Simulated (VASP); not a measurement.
# Mn (Fd-3m) in VASP: a series of runs

Runs on Mn. Level: PBE. Tasks: single point.

Program: VASP 6.6.1. These are calculated values, not measurements. Logs are shortened: lines on timing, memory, paths and dates and some standing lists are left out, and cuts for length are marked.

### Step 1. The cell of the first run

The structure is cubic, space group Fd-3m (No. 227). The conventional cell has a = 4.851 Å, b = 4.851 Å, c = 4.851 Å, α = 90.00°, β = 90.00°, γ = 90.00°. Mn (site symmetry -43m) has 4 Mn at 2.10 Å within 2.8 Å.

This isn't the form of Mn at room conditions, which is a 58-atom cubic cell.

### Step 2. Single point, PBE

Input file INCAR:

```
SYSTEM = Mn
  ALGO = Normal
  EDIFF = 1E-7
  ENCUT = 520
  GGA = PE
  ISIF = 2
  ISMEAR = -1
  LASPH = .True.
  LCHARG = .False.
  LREAL = .False.
  LWAVE = .False.
  NBANDS = 20
  NELM = 100
  PREC = Accurate
  SIGMA = 0.06122561905347299
```

Input file KPOINTS:

```
k-points
0
Gamma
  19 19 19
  0 0 0
```

Input file POSCAR:

```
Mn
1.0
    0.0000000000      2.4254663276      2.4254663276
    2.4254663276      0.0000000000      2.4254663276
    2.4254663276      2.4254663276      0.0000000000
Mn
2
Direct
    0.0000000000      0.0000000000      0.0000000000
    0.2500000000      0.2500000000      0.2500000000
```

Potentials or basis: VASP PAW PBE potentials, release 64 (Mn_pv).

The run is started by

```sh
cat potpaw_PBE.64/Mn_pv/POTCAR > POTCAR
mpirun -np 1 vasp_std > vasp.out
```

OUTCAR:

```text
SYSTEM = Mn
   EDIFF = 1E-7
   ENCUT = 520
   GGA = PE
   ISIF = 2
   ISMEAR = -1
   LASPH = .True.
   LREAL = .False.
   NELM = 100
   PREC = Accurate

 ion  position               nearest neighbor table
   1  0.000  0.000  0.000-   2 2.10   2 2.10   2 2.10   2 2.10
   2  0.250  0.250  0.250-   1 2.10   1 2.10   1 2.10   1 2.10

  LATTYP: Found a face centered cubic cell.
 ALAT       =     4.8509326552

  Lattice vectors:

 A1 = (   0.0000000000,   2.4254663276,   2.4254663276)
 A2 = (   2.4254663276,   0.0000000000,   2.4254663276)
 A3 = (   2.4254663276,   2.4254663276,   0.0000000000)

Analysis of symmetry for initial positions (statically):
=====================================================================
 Subroutine PRICEL returns:
 Original cell was already a primitive cell.

 Routine SETGRP: Setting up the symmetry group for a
 face centered cubic supercell.

 Subroutine GETGRP returns: Found 48 space group operations
 (whereof 24 operations were pure point group operations)
 out of a pool of 48 trial point group operations.

The static configuration has the point symmetry T_d .
 The point group associated with its full space group is O_h .

Analysis of symmetry for dynamics (positions and initial velocities):
=====================================================================
 Subroutine PRICEL returns:
 Original cell was already a primitive cell.

 Routine SETGRP: Setting up the symmetry group for a
 face centered cubic supercell.

 Subroutine GETGRP returns: Found 48 space group operations
 (whereof 24 operations were pure point group operations)
 out of a pool of 48 trial point group operations.

The dynamic configuration has the point symmetry T_d .
 The point group associated with its full space group is O_h .

 Subroutine INISYM returns: Found 48 space group operations
 (whereof 24 operations are pure point group operations),
 and found     1 'primitive' translations

----------------------------------------------------------------------------------------

                                     Primitive cell

  volume of cell :      28.5375

  direct lattice vectors                    reciprocal lattice vectors
     0.000000000  2.425466328  2.425466328    -0.206145925  0.206145925  0.206145925
     2.425466328  0.000000000  2.425466328     0.206145925 -0.206145925  0.206145925
     2.425466328  2.425466328  0.000000000     0.206145925  0.206145925 -0.206145925

  length of vectors
     3.430127376  3.430127376  3.430127376     0.357055216  0.357055216  0.357055216

  position of ions in fractional coordinates (direct lattice)
     0.000000000  0.000000000  0.000000000
     0.250000000  0.250000000  0.250000000

  ion indices of the primitive-cell ions
   primitive index   ion index
                 1           1
                 2           2

----------------------------------------------------------------------------------------

 KPOINTS: k-points

Automatic generation of k-mesh.
 Grid dimensions read from file:
 generate k-points for:   19   19   19

 Generating k-lattice:

  Cartesian coordinates                     Fractional coordinates (reciprocal lattice)
    -0.010849786  0.010849786  0.010849786     0.052631579  0.000000000  0.000000000
     0.010849786 -0.010849786  0.010849786     0.000000000  0.052631579  0.000000000
     0.010849786  0.010849786 -0.010849786     0.000000000  0.000000000  0.052631579

  Length of vectors
     0.018792380  0.018792380  0.018792380

  Shift w.r.t. Gamma in fractional coordinates (k-lattice)
     0.000000000  0.000000000  0.000000000

 Subroutine IBZKPT returns following result:
 ===========================================

 Found    220 irreducible k-points:

 Following reciprocal coordinates:
            Coordinates               Weight
  0.000000  0.000000  0.000000      1.000000
  0.052632  0.000000  0.000000      8.000000
  0.105263  0.000000  0.000000      8.000000
  0.157895  0.000000  0.000000      8.000000
  0.210526  0.000000  0.000000      8.000000
  0.263158  0.000000  0.000000      8.000000
[... 16 lines left out ...]
 -0.315789  0.052632  0.000000     24.000000
 -0.263158  0.052632  0.000000     24.000000
 [... further k-points ...]
   k-points           NKPTS =    220   k-points in BZ     NKDIM =    220   number of bands    NBANDS=     20
   number of dos      NEDOS =    301   number of ions     NIONS =      2
   total plane-waves  NPLWV =  21952
   dimension x,y,z NGX =    28 NGY =   28 NGZ =   28
   dimension x,y,z NGXF=    56 NGYF=   56 NGZF=   56
   ions per type =               2
   NGX,Y,Z   is equivalent  to a cutoff of  13.57, 13.57, 13.57 a.u.
   NGXF,Y,Z  is equivalent  to a cutoff of  27.14, 27.14, 27.14 a.u.
 SYSTEM =  Mn
   PREC   = accura    normal or accurate (medium, high low for compatibility)
   ISTART =      0    job   : 0-new  1-cont  2-samecut
   ICHARG =      2    charge: 1-file 2-atom 10-const
   ISPIN  =      1    spin polarized calculation?
   LNONCOLLINEAR =      F non collinear calculations
   LSORBIT =      F    spin-orbit coupling
   LASPH  =      T    aspherical Exc in radial PAW
   ENCUT  =  520.0 eV  38.22 Ry    6.18 a.u.   6.38  6.38  6.38*2*pi/ulx,y,z
   NELM   =    100;   NELMIN=  2; NELMDL= -5     # of ELM steps
   EDIFF  = 0.1E-06   stopping-criterion for ELM
   LREAL  =      F    real-space projection
   EDIFFG = 0.1E-05   stopping-criterion for IOM
   NSW    =      0    number of steps for IOM
   IBRION =     -1    ionic relax: 0-MD 1-quasi-New 2-CG
   NFREE  =      0    steps in history (QN), initial steepest desc. (CG)
   ISIF   =      2    stress and relaxation
   ISYM   =      2    0-nonsym 1-usesym 2-fastsym
   POTIM  = 0.5000    time-step for ionic-motion
   TEBEG  =    0.0;   TEEND  =   0.0 temperature during run
   PSTRESS=    0.0 pullay stress
   NELECT =      26.0000    total number of electrons
   NUPDOWN=      -1.0000    fix difference up-down
   EMIN   =  10.00;   EMAX   =-10.00  energy-range for DOS
   EFERMI =   0.00;   METHOD = LEGACY
   ISMEAR =    -1;   SIGMA  =   0.06  broadening in eV -4-tet -1-fermi 0-gaus
   EFERMI_NEDOS =   21; number of points for ismear=-14 and -15
   IALGO  =     38    algorithm
   IMIX   =      4    mixing-type and parameters
     AMIX     =   0.40;   BMIX     =  1.00
     AMIX_MAG =   1.60;   BMIX_MAG =  1.00
  volume/ion in A,a.u.               =      14.27        96.29
  Fermi-wavevector in a.u.,A,eV,Ry     =   1.587063  2.999113 34.269911  2.518767
  Thomas-Fermi vector in A             =   2.686278
   LORBIT       =      0    0 simple, 1 ext, 2 COOP (PROOUT), +10 PAW based schemes
   GGA     = PE    functional components
   LHFCALC =     F    Hartree Fock is set to
   AEXX    =    0.0000 exact exchange contribution
   IVDW    =     0    specifies the selected vdW correction
   LEPSILON=     F    determine dielectric tensor
   LRPA    =     F    only Hartree local field effects (RPA)
 non-spin polarized calculation
  energy-cutoff  :      520.00
  volume of cell :       28.54
 maximum number of plane-waves:       785
 NGX is ok and might be reduce to    28
   NGX = 13   NGY = 13   NGZ = 13

 number of electron      26.0000023 magnetization

 Free energy of the ion-electron system (eV)
  ---------------------------------------------------
  ext. energy  EPLUGINS =         0.00000000
  ---------------------------------------------------
  free energy    TOTEN  =       -15.12760719 eV

  energy without entropy =      -15.10735003  energy(sigma->0) =      -15.11747861

 E-fermi :   6.7166     XC(G=0): -12.0199

 val. band max:        6.7012588888   @ k =  -0.3684   0.2105   0.0000
 cond. band min:       6.7276741049   @ k =  -0.4211   0.4737   0.0526
 fundamental gap:      0.0264152161
 Fermi energy:         6.7165969625

 k-point     1 :       0.0000    0.0000    0.0000
  band No.  band energies     occupation
      1     -41.2424      2.00000
      2     -41.2424      2.00000
      3     -41.2424      2.00000
      4     -40.4014      2.00000
      5     -40.4014      2.00000
      6     -40.4014      2.00000
[... 12 lines left out ...]
     19      21.7919      0.00000
     20      21.7919      0.00000

 k-point     2 :       0.0526    0.0000    0.0000
  band No.  band energies     occupation
      1     -41.2455      2.00000
      2     -41.2455      2.00000
      3     -41.2425      2.00000
      4     -40.4020      2.00000
      5     -40.3983      2.00000
      6     -40.3983      2.00000
[... 12 lines left out ...]
     19      21.3880      0.00000
     20      21.3880      0.00000

 k-point     3 :       0.1053    0.0000    0.0000
  band No.  band energies     occupation
      1     -41.2542      2.00000
      2     -41.2542      2.00000
      3     -41.2427      2.00000
      4     -40.4036      2.00000
      5     -40.3895      2.00000
      6     -40.3895      2.00000
[... 12 lines left out ...]
     19      20.8538      0.00000
     20      20.8538      0.00000

 k-point     4 :       0.1579    0.0000    0.0000
  band No.  band energies     occupation
      1     -41.2673      2.00000
      2     -41.2673      2.00000
      3     -41.2431      2.00000
      4     -40.4061      2.00000
      5     -40.3763      2.00000
      6     -40.3763      2.00000
[... 12 lines left out ...]
     19      20.3540      0.00000
     20      20.3540      0.00000

 k-point     5 :       0.2105    0.0000    0.0000
  band No.  band energies     occupation
      1     -41.2831      2.00000
      2     -41.2831      2.00000
      3     -41.2437      2.00000
      4     -40.4089      2.00000
      5     -40.3603      2.00000
      6     -40.3603      2.00000
[... 12 lines left out ...]
     19      19.8995      0.00000
     20      19.8995      0.00000
[... 353 lines left out ...]
      6     -40.2880      2.00000
[... 12 lines left out ...]
     19      17.9107      0.00000
     20      18.6412      0.00000

 k-point    22 :      -0.3684    0.0526    0.0000
  band No.  band energies     occupation
      1     -41.3513      2.00000
      2     -41.3301      2.00000
      3     -41.2289      2.00000
      4     -40.4323      2.00000
      5     -40.3128      2.00000
      6     -40.2946      2.00000
[... 12 lines left out ...]
     19      17.9021      0.00000
     20      19.0614      0.00000

 k-point    23 :      -0.3158    0.0526    0.0000
  band No.  band energies     occupation
      1     -41.3398      2.00000
      2     -41.3166      2.00000
      3     -41.2297      2.00000
      4     -40.4292      2.00000
      5     -40.3263      2.00000
      6     -40.3058      2.00000
[... 12 lines left out ...]
     19      18.0145      0.00000
     20      19.5654      0.00000

 k-point    24 :      -0.2632    0.0526    0.0000
  band No.  band energies     occupation
      1     -41.3246      2.00000
      2     -41.3009      2.00000
      3     -41.2308      2.00000
      4     -40.4252      2.00000
      5     -40.3422      2.00000
      6     -40.3206      2.00000
[... 12 lines left out ...]
     19      18.2349      0.00000
     20      20.1603      0.00000

 [... further k-points ...]

------------------------ aborting loop because EDIFF is reached ----------------------------------------

  FORCE on cell =-STRESS in cart. coord.  units (eV):
  Direction    XX          YY          ZZ          XY          YZ          ZX
  --------------------------------------------------------------------------------------
  -------------------------------------------------------------------------------------
  Total        1.9558327      1.9558327      1.9558327      0.0000000      0.0000000     -0.0000000
  in kB      109.8061188    109.8061188    109.8061188      0.0000000      0.0000000     -0.0000000
  external PRESSURE =     109.8061188 kB  Pullay stress =       0.0000000 kB

 VOLUME and BASIS-vectors are now :
 -----------------------------------------------------------------------------
  energy-cutoff  :      520.00
  volume of cell :       28.54
      direct lattice vectors                 reciprocal lattice vectors
     0.000000000  2.425466328  2.425466328    -0.206145925  0.206145925  0.206145925
     2.425466328  0.000000000  2.425466328     0.206145925 -0.206145925  0.206145925
     2.425466328  2.425466328  0.000000000     0.206145925  0.206145925 -0.206145925

 POSITION                                       TOTAL-FORCE (eV/Angst)
 -----------------------------------------------------------------------------------
      0.00000      0.00000      0.00000        -0.000000     -0.000000     -0.000000
      1.21273      1.21273      1.21273         0.000000      0.000000      0.000000
 -----------------------------------------------------------------------------------
    total drift:                                0.000000      0.000000      0.000000

  FREE ENERGIE OF THE ION-ELECTRON SYSTEM (eV)
  ---------------------------------------------------
  free  energy   TOTEN  =       -15.1276071884 eV

  energy  without entropy=      -15.1073500324  energy(sigma->0) =      -15.11747861
```

Wall time 53 s (1 thread of Intel Xeon 6975P-C (Granite Rapids), shared host); peak memory 0.23 GiB.

What came out:

| Property | Result |
| --- | --- |
| Free energy | -15.1276 eV |
| Pressure | 11.0 GPa |
| Band gap on the k mesh | zero (bands 13 and 14 overlap by 0.66 eV) |

Caveat: the cell stands under pressure; the run has no spin polarisation. Spin polarisation is off, so any magnetic state and its effect on volume and gap are missing.

### Step 3. Single point, PBE

Input file INCAR:

```
  PREC = Accurate
  ENCUT = 520
  EDIFF = 1E-6
  ISMEAR = -1
  SIGMA = 0.06122561905347299
  LREAL = F
  LASPH = T
  NELM = 80
  ALGO = Normal
  ISIF = 2
  LWAVE = F
  LCHARG = T
  GGA = PE
  LELF = T
  LVHAR = T
  NBANDS = 20
```

Input file KPOINTS:

```
regular mesh
0
Gamma
  19 19 19
```

POSCAR is that of step 2.

Potentials or basis: VASP PAW PBE potentials, release 64 (Mn_pv).

The run is started by

```sh
cat potpaw_PBE.64/Mn_pv/POTCAR > POTCAR
mpirun -np 1 vasp_std > vasp.out
```

Run time: 49 s. Hardware: 1 thread of Intel Xeon 6975P-C (Granite Rapids), shared host; peak memory 0.22 GiB.

Results (log left out):

* Free energy: -15.1276 eV
* Pressure: 11.0 GPa
* Band gap on the k mesh: zero (bands 13 and 14 overlap by 0.66 eV)

Levels at points of the mesh, in eV from the Fermi level:
```
           k point  band 10  band 11  band 12  band 13  band 14  band 15  band 16  band 17
(0.00, 0.00, 0.00)    -1.81    -1.81    -1.81     0.46     0.46     0.46     2.45     2.45
```

Caveat: the cell stands under pressure; the run has no spin polarisation.

(Part 1 of 2 ends here.)
